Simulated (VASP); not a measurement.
# MoS2 in VASP: notebook

MoS2 is run at these levels: PBEsol+D3(BJ); tasks: single point.

All numbers are computed with VASP 6.6.1; they aren't measurements. Logs are shortened: lines on timing, memory, paths and dates and some standing lists are left out, and cuts for length are marked.

**1. The cell of the first run**

The cell holds a slab with vacuum, 6 atoms: a = 3.185 Å, b = 3.185 Å, c = 21.671 Å, α = 90.00°, β = 90.00°, γ = 120.00°.

**2. Single point, PBEsol+D3(BJ)**

INCAR

```
SYSTEM = MoS2
  ALGO = Normal
  EDIFF = 1E-6
  ENCUT = 500
  GGA = PS
  GGA_COMPAT = .FALSE.
  ISIF = 2
  ISMEAR = -1
  IVDW = 12
  LASPH = .TRUE.
  LCHARG = .FALSE.
  LREAL = .FALSE.
  LWAVE = .FALSE.
  NBANDS = 35
  NELM = 120
  PREC = Accurate
  SIGMA = 0.025
```

KPOINTS

```
k-points
0
G
  8 8 1
  0 0 0
```

POSCAR

```
MoS2
1.0
    3.1845400000      0.0000000000      0.0000000000
   -1.5922700000      2.7578900000      0.0000000000
    0.0000000000      0.0000000000     21.6705300000
Mo S
2 4
Direct
    0.6666666667      0.3333333333      0.1488400000
    0.3333333333      0.6666666667      0.8511600000
    0.3333333333      0.6666666667      0.2203700000
    0.6666666667      0.3333333333      0.9227500000
    0.3333333333      0.6666666667      0.0772500000
    0.6666666667      0.3333333333      0.7796300000
```

Potentials or basis: VASP PAW PBE potentials, release 64 (Mo_sv, S).

The run is started by

```console
$ cat potpaw_PBE.64/Mo_sv/POTCAR potpaw_PBE.64/S/POTCAR > POTCAR
$ mpirun -np 1 vasp_std > vasp.out
```

OUTCAR:

```text
SYSTEM = MoS2
   EDIFF = 1E-6
   ENCUT = 500
   GGA = PS
   ISIF = 2
   ISMEAR = -1
   IVDW = 12
   LASPH = .TRUE.
   LREAL = .FALSE.
   NELM = 120
   PREC = Accurate
 IVDW          = 12

 ion  position               nearest neighbor table
   1  0.667  0.333  0.149-   3 2.40   3 2.40   3 2.40   5 2.41   5 2.41   5 2.41
   2  0.333  0.667  0.851-   6 2.40   6 2.40   6 2.40   4 2.41   4 2.41   4 2.41
   3  0.333  0.667  0.220-   1 2.40   1 2.40   1 2.40
   4  0.667  0.333  0.923-   2 2.41   2 2.41   2 2.41
   5  0.333  0.667  0.077-   1 2.41   1 2.41   1 2.41
   6  0.667  0.333  0.780-   2 2.40   2 2.40   2 2.40

  LATTYP: Found a hexagonal cell.
 ALAT       =     3.1845400000
 C/A-ratio  =     6.8049168797

  Lattice vectors:

 A1 = (   3.1845400000,   0.0000000000,   0.0000000000)
 A2 = (  -1.5922700000,   2.7578900000,   0.0000000000)
 A3 = (   0.0000000000,   0.0000000000,  21.6705300000)

Analysis of symmetry for initial positions (statically):
=====================================================================
 Subroutine PRICEL returns:
 Original cell was already a primitive cell.

 Routine SETGRP: Setting up the symmetry group for a
 hexagonal supercell.

 Subroutine GETGRP returns: Found 12 space group operations
 (whereof 12 operations were pure point group operations)
 out of a pool of 24 trial point group operations.

The static configuration has the point symmetry D_3d.

Analysis of symmetry for dynamics (positions and initial velocities):
=====================================================================
 Subroutine PRICEL returns:
 Original cell was already a primitive cell.

 Routine SETGRP: Setting up the symmetry group for a
 hexagonal supercell.

 Subroutine GETGRP returns: Found 12 space group operations
 (whereof 12 operations were pure point group operations)
 out of a pool of 24 trial point group operations.

The dynamic configuration has the point symmetry D_3d.

 Subroutine INISYM returns: Found 12 space group operations
 (whereof 12 operations are pure point group operations),
 and found     1 'primitive' translations

----------------------------------------------------------------------------------------

                                     Primitive cell

  volume of cell :     190.3238

  direct lattice vectors                    reciprocal lattice vectors
     3.184540000  0.000000000  0.000000000     0.314017095  0.181298021  0.000000000
    -1.592270000  2.757890000  0.000000000     0.000000000  0.362596043  0.000000000
     0.000000000  0.000000000 21.670530000     0.000000000  0.000000000  0.046145618

  length of vectors
     3.184540000  3.184537801 21.670530000     0.362595792  0.362596043  0.046145618

  position of ions in fractional coordinates (direct lattice)
     0.666666667  0.333333333  0.148840000
     0.333333333  0.666666667  0.851160000
     0.333333333  0.666666667  0.220370000
     0.666666667  0.333333333  0.922750000
     0.333333333  0.666666667  0.077250000
     0.666666667  0.333333333  0.779630000

  ion indices of the primitive-cell ions
   primitive index   ion index
                 1           1
                 2           2
                 3           3
                 4           4
                 5           5
                 6           6

----------------------------------------------------------------------------------------

 KPOINTS: k-points

Automatic generation of k-mesh.
 Grid dimensions read from file:
 generate k-points for:    8    8    1

 Generating k-lattice:

  Cartesian coordinates                     Fractional coordinates (reciprocal lattice)
     0.039252137  0.022662253  0.000000000     0.125000000  0.000000000  0.000000000
     0.000000000  0.045324505  0.000000000     0.000000000  0.125000000  0.000000000
     0.000000000  0.000000000  0.046145618     0.000000000  0.000000000  1.000000000

  Length of vectors
     0.045324474  0.045324505  0.046145618

  Shift w.r.t. Gamma in fractional coordinates (k-lattice)
     0.000000000  0.000000000  0.000000000

 Subroutine IBZKPT returns following result:
 ===========================================

 Found     10 irreducible k-points:

 Following reciprocal coordinates:
            Coordinates               Weight
  0.000000  0.000000  0.000000      1.000000
  0.125000  0.000000  0.000000      6.000000
  0.250000  0.000000  0.000000      6.000000
  0.375000  0.000000  0.000000      6.000000
  0.500000  0.000000  0.000000      3.000000
  0.125000  0.125000  0.000000      6.000000
  0.250000  0.125000  0.000000     12.000000
  0.375000  0.125000  0.000000     12.000000
  0.250000  0.250000  0.000000      6.000000
  0.375000  0.250000  0.000000      6.000000
   k-points           NKPTS =     10   k-points in BZ     NKDIM =     10   number of bands    NBANDS=     35
   number of dos      NEDOS =    301   number of ions     NIONS =      6
   total plane-waves  NPLWV =  92160
   dimension x,y,z NGX =    24 NGY =   24 NGZ =  160
   dimension x,y,z NGXF=    48 NGYF=   48 NGZF=  320
   ions per type =               2   4
   NGX,Y,Z   is equivalent  to a cutoff of  12.53, 12.53, 12.27 a.u.
   NGXF,Y,Z  is equivalent  to a cutoff of  25.06, 25.06, 24.55 a.u.
 SYSTEM =  MoS2
   PREC   = accura    normal or accurate (medium, high low for compatibility)
   ISTART =      0    job   : 0-new  1-cont  2-samecut
   ICHARG =      2    charge: 1-file 2-atom 10-const
   ISPIN  =      1    spin polarized calculation?
   LNONCOLLINEAR =      F non collinear calculations
   LSORBIT =      F    spin-orbit coupling
   LASPH  =      T    aspherical Exc in radial PAW
   ENCUT  =  500.0 eV  36.75 Ry    6.06 a.u.   5.81  5.81 39.51*2*pi/ulx,y,z
   NELM   =    120;   NELMIN=  2; NELMDL= -5     # of ELM steps
   EDIFF  = 0.1E-05   stopping-criterion for ELM
   LREAL  =      F    real-space projection
   EDIFFG = 0.1E-04   stopping-criterion for IOM
   NSW    =      0    number of steps for IOM
   IBRION =     -1    ionic relax: 0-MD 1-quasi-New 2-CG
   NFREE  =      0    steps in history (QN), initial steepest desc. (CG)
   ISIF   =      2    stress and relaxation
   ISYM   =      2    0-nonsym 1-usesym 2-fastsym
   POTIM  = 0.5000    time-step for ionic-motion
   TEBEG  =    0.0;   TEEND  =   0.0 temperature during run
   PSTRESS=    0.0 pullay stress
   NELECT =      52.0000    total number of electrons
   NUPDOWN=      -1.0000    fix difference up-down
   EMIN   =  10.00;   EMAX   =-10.00  energy-range for DOS
   EFERMI =   0.00;   METHOD = LEGACY
   ISMEAR =    -1;   SIGMA  =   0.03  broadening in eV -4-tet -1-fermi 0-gaus
   EFERMI_NEDOS =   21; number of points for ismear=-14 and -15
   IALGO  =     38    algorithm
   IMIX   =      4    mixing-type and parameters
     AMIX     =   0.40;   BMIX     =  1.00
     AMIX_MAG =   1.60;   BMIX_MAG =  1.00
  volume/ion in A,a.u.               =      31.72       214.06
  Fermi-wavevector in a.u.,A,eV,Ry     =   1.062294  2.007445 15.353758  1.128469
  Thomas-Fermi vector in A             =   2.197740
   LORBIT       =      0    0 simple, 1 ext, 2 COOP (PROOUT), +10 PAW based schemes
   GGA     = PS    functional components
   LHFCALC =     F    Hartree Fock is set to
   AEXX    =    0.0000 exact exchange contribution
   IVDW    =    12    specifies the selected vdW correction
   LEPSILON=     F    determine dielectric tensor
   LRPA    =     F    only Hartree local field effects (RPA)
 non-spin polarized calculation
  energy-cutoff  :      500.00
  volume of cell :      190.32
 maximum number of plane-waves:      4850
 NGX is ok and might be reduce to    24

 number of electron      52.0000005 magnetization

 Free energy of the ion-electron system (eV)
  ---------------------------------------------------
  ext. energy  EPLUGINS =         0.00000000
  ---------------------------------------------------
  free energy    TOTEN  =       -46.83931524 eV

  energy without entropy =      -46.83931524  energy(sigma->0) =      -46.83931524

 E-fermi :   2.1519     XC(G=0):  -6.6780

 val. band max:        1.5686485777   @ k =   0.0000   0.0000   0.0000
 cond. band min:       3.0051609718   @ k =   0.3750   0.2500   0.0000
 fundamental gap:      1.4365123941
 Fermi energy:         2.1518841910

 k-point     1 :       0.0000    0.0000    0.0000
  band No.  band energies     occupation
      1     -59.5640      2.00000
      2     -59.5640      2.00000
      3     -33.7433      2.00000
      4     -33.7433      2.00000
      5     -33.5333      2.00000
      6     -33.5333      2.00000
[... 27 lines left out ...]
     34       4.2772      0.00000
     35       6.6523      0.00000

 k-point     2 :       0.1250    0.0000    0.0000
  band No.  band energies     occupation
      1     -59.5585      2.00000
      2     -59.5585      2.00000
      3     -33.7323      2.00000
      4     -33.7323      2.00000
      5     -33.5898      2.00000
      6     -33.5898      2.00000
[... 27 lines left out ...]
     34       4.3574      0.00000
     35       7.0007      0.00000

 k-point     3 :       0.2500    0.0000    0.0000
  band No.  band energies     occupation
      1     -59.5452      2.00000
      2     -59.5451      2.00000
      3     -33.7241      2.00000
      4     -33.7241      2.00000
      5     -33.7055      2.00000
      6     -33.7055      2.00000
[... 27 lines left out ...]
     34       5.0437      0.00000
     35       7.8408      0.00000
[... 191 lines left out ...]
 k-point     9 :       0.2500    0.2500    0.0000
  band No.  band energies     occupation
      1     -59.5262      2.00000
      2     -59.5262      2.00000
      3     -33.8402      2.00000
      4     -33.8402      2.00000
      5     -33.6919      2.00000
      6     -33.6919      2.00000
[... 27 lines left out ...]
     34       5.9711      0.00000
     35       8.7388      0.00000

 k-point    10 :       0.3750    0.2500    0.0000
  band No.  band energies     occupation
      1     -59.5223      2.00000
      2     -59.5223      2.00000
      3     -33.8449      2.00000
      4     -33.8448      2.00000
      5     -33.7350      2.00000
      6     -33.7350      2.00000
[... 27 lines left out ...]
     34       6.0487      0.00000
     35       7.9870      0.00000

------------------------ aborting loop because EDIFF is reached ----------------------------------------

 Edisp (eV)   -1.74538

 E8    (eV) :    -1.1167

  FORCE on cell =-STRESS in cart. coord.  units (eV):
  Direction    XX          YY          ZZ          XY          YZ          ZX
  --------------------------------------------------------------------------------------
  -------------------------------------------------------------------------------------
  Total      -4.59825    -4.59824    -2.15548    -0.00000     0.00000     0.00000
  in kB     -38.70885   -38.70877   -18.14521    -0.00000     0.00000     0.00000
  external pressure =      -31.85 kB  Pullay stress =        0.00 kB

 VOLUME and BASIS-vectors are now :
 -----------------------------------------------------------------------------
  energy-cutoff  :      500.00
  volume of cell :      190.32
      direct lattice vectors                 reciprocal lattice vectors
     3.184540000  0.000000000  0.000000000     0.314017095  0.181298021  0.000000000
    -1.592270000  2.757890000  0.000000000     0.000000000  0.362596043  0.000000000
     0.000000000  0.000000000 21.670530000     0.000000000  0.000000000  0.046145618

 POSITION                                       TOTAL-FORCE (eV/Angst)
 -----------------------------------------------------------------------------------
      1.59227      0.91930      3.22544        -0.000000     -0.000000     -0.080775
     -0.00000      1.83859     18.44509         0.000000     -0.000000      0.080775
     -0.00000      1.83859      4.77553         0.000000      0.000000     -0.193039
      1.59227      0.91930     19.99648         0.000000      0.000000     -0.086843
     -0.00000      1.83859      1.67405        -0.000000      0.000000      0.086843
      1.59227      0.91930     16.89500        -0.000000     -0.000000      0.193039
 -----------------------------------------------------------------------------------
    total drift:                                0.000000     -0.000000      0.000000

  FREE ENERGIE OF THE ION-ELECTRON SYSTEM (eV)
  ---------------------------------------------------
  free  energy   TOTEN  =       -48.5846902974 eV

  energy  without entropy=      -48.5846902974  energy(sigma->0) =      -48.58469030
```

It took 82 s on 1 thread of Intel Xeon (Emerald Rapids), shared host; peak memory 0.31 GiB.

What came out:

```yaml
Free_energy: -48.5847 eV
Largest_force: 0.193 eV/Å
Band_gap_on_the_k_mesh: 1.44 eV (least direct gap 1.95 eV)
Dispersion_energy_per_atom: -0.291 eV
```

Forces in eV/Å, atoms in the order of the input:
```
Mo   0.000  0.000 -0.081
Mo   0.000  0.000  0.081
S    0.000  0.000 -0.193
S    0.000  0.000 -0.087
S    0.000  0.000  0.087
S    0.000  0.000  0.193
```

Levels at points of the mesh, in eV from the valence-band top:
```
           k point  band 22  band 23  band 24  band 25  band 26  band 27  band 28  band 29  band 30  band 31
(0.00, 0.00, 0.00)    -1.92    -1.92    -1.71    -0.50     0.00     2.39     2.39     2.40     2.40     2.66
(0.50, 0.00, 0.00)    -2.19    -1.40    -1.35    -1.04    -1.01     1.85     1.87     2.34     2.43     3.34
```

Caveat: there is no dipole correction, which matters where the two faces differ; the PAW data sets were made with another functional, which shifts forces and pressure a little.

**3. Single point, PBEsol+D3(BJ)**

INCAR

```
SYSTEM = MoS2
PREC = Accurate ; ENCUT = 500
EDIFF = 1E-6 ; ISMEAR = -1
SIGMA = 0.05 ; LREAL = .FALSE.
LASPH = .TRUE. ; NELM = 120
ALGO = Normal ; ISIF = 2
LWAVE = .FALSE. ; LCHARG = .FALSE.
GGA = PS ; IVDW = 12
NBANDS = 35 ; GGA_COMPAT = .FALSE.
```

KPOINTS

```
Automatic mesh
0
G
  8 8 1
  0 0 0
```

POSCAR is that of step 2.

Potentials or basis: VASP PAW PBE potentials, release 64 (Mo_sv, S).

The run is started by

```console
$ cat potpaw_PBE.64/Mo_sv/POTCAR potpaw_PBE.64/S/POTCAR > POTCAR
$ mpirun -np 1 vasp_std > vasp.out
```

It took 1.7 min on 1 thread of Intel Xeon 8481C, shared host; peak memory 0.31 GiB.

It converged, with:

```yaml
Free_energy: -48.5847 eV
Largest_force: 0.193 eV/Å
Band_gap_on_the_k_mesh: 1.44 eV (least direct gap 1.95 eV)
Dispersion_energy_per_atom: -0.291 eV
```

Forces on the atoms (eV/Å):
```
Mo   0.000  0.000 -0.081
Mo   0.000  0.000  0.081
S    0.000  0.000 -0.193
S    0.000  0.000 -0.087
S    0.000  0.000  0.087
S    0.000  0.000  0.193
```

Levels at points of the mesh, in eV from the valence-band top:
```tsv
k point	band 24	band 25	band 26	band 27	band 28	band 29
(0.00, 0.00, 0.00)	-1.71	-0.50	0.00	2.39	2.39	2.40
(0.50, 0.00, 0.00)	-1.35	-1.04	-1.01	1.85	1.87	2.34
```

Caveat: there is no dipole correction, which matters where the two faces differ; the PAW data sets were made with another functional, which shifts forces and pressure a little.

**4. Single point, PBEsol+D3(BJ)**

INCAR

```
SYSTEM = MoS2
PREC = Accurate
ENCUT = 500
EDIFF = 1E-6
ISMEAR = -1
SIGMA = 0.15
LREAL = .FALSE.
LASPH = .TRUE.
NELM = 120
ALGO = Normal
ISIF = 2
LWAVE = .FALSE.
LCHARG = .FALSE.
GGA = PS
IVDW = 12
NBANDS = 35
GGA_COMPAT = .FALSE.
```

KPOINTS

```
regular mesh
0
G
  8 8 1
  0 0 0
```

POSCAR is that of step 3.

The run is started by

```console
$ cat potpaw_PBE.64/Mo_sv/POTCAR potpaw_PBE.64/S/POTCAR > POTCAR
$ mpirun -np 1 vasp_std > vasp.out
```

Wall time 2 min (1 thread of Intel Xeon 8481C, shared host); peak memory 0.31 GiB.

Results (log left out):

| Property | Result |
| --- | --- |
| Free energy | -48.5854 eV |
| Largest force | 0.194 eV/Å |
| Band gap on the k mesh | 1.44 eV (least direct gap 1.95 eV) |
| Dispersion energy per atom | -0.291 eV |

Forces on the atoms (eV/Å):
```
Mo   0.000  0.000 -0.082
Mo   0.000  0.000  0.082
S    0.000  0.000 -0.194
S    0.000  0.000 -0.088
S    0.000  0.000  0.088
S    0.000  0.000  0.194
```

Levels at points of the mesh, in eV from the valence-band top:
```
           k point  band 24  band 25  band 26  band 27  band 28  band 29
(0.00, 0.00, 0.00)    -1.71    -0.50     0.00     2.39     2.39     2.40
(0.50, 0.00, 0.00)    -1.35    -1.04    -1.01     1.85     1.87     2.34
```

Caveat: there is no dipole correction, which matters where the two faces differ; the PAW data sets were made with another functional, which shifts forces and pressure a little.

**5. Overview**

```csv
smearing,gap on the mesh (eV),largest force (eV/Å)
fermi-dirac 0.025 eV,1.44,0.19
fermi-dirac 0.05 eV,1.44,0.19
fermi-dirac 0.15 eV,1.44,0.19
```

Alike in all rows: task single point; level PBEsol+D3(BJ); potentials or basis VASP PAW PBE potentials, release 64 (Mo_sv, S); no spin polarisation; cell as given; k mesh 8 × 8 × 1; cutoff (eV) 500.

Caveats: there is no dipole correction, which matters where the two faces differ; the PAW data sets were made with another functional, which shifts forces and pressure a little.

Total energies depend on the potentials used, so only differences within one code and one set of settings carry meaning.
